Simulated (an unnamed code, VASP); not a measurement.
## Two plane-wave programs on Li2MgH

```
CELL_PARAMETERS angstrom
3.57094 0.00000 0.00000
-1.78547 3.09252 0.00000
0.00000 0.00000 6.31525
ATOMIC_POSITIONS crystal
Li 0.00000 0.00000 0.00000
Li 0.33333 0.66667 0.62142
Mg 0.00000 0.00000 0.39646
H 0.33333 0.66667 0.92538
```

Alike in both runs: task relaxation of cell and atoms; functional PBE; k mesh 6 × 6 × 4; occupations gaussian, width 0.1 eV; no spin polarisation.

|  | VASP | unnamed code |
| --- | --- | --- |
| version | VASP 6.6.1 | unnamed code |
| potentials or method | VASP PAW PBE potentials, release 64 (Li_sv, Mg_sv, H), cutoff 750 eV | scalar-relativistic, plane waves, PAW |
| valence electrons in the cell | 17 | 17 |

```csv
,VASP,unnamed code,unnamed code less VASP
"gap on the k mesh at the Fermi level, each at its own relaxed structure (eV)",none,none,-
relaxed volume (Å³/atom),16.07,16.26,+0.189
relaxed cell length with the largest relative difference (Å),7.952,7.994,+0.0412
```

A gap of «none» marks a metal or a gap that the smearing closes.

Cost of the runs:

|  | VASP | unnamed code |
| --- | --- | --- |
| wall time | not given | 27 s |
| run on | 1 core | 1 thread |
| processor | Intel Xeon Platinum 8259CL (Skylake/Cascade Lake) | Arm Neoverse V2 |
| launch command | `mpirun -np 1 vasp_std > vasp.out` | `dft run input.yaml --threads 1 --pin off --max-ram 2048MiB --backend cpu --events-out ev --progress --plain --runs-dir out` |

Each time is that of a single run on a shared host, so it is rough. The unnamed code's time covers its whole relaxation, of 11 steps. The unnamed code was a development build.
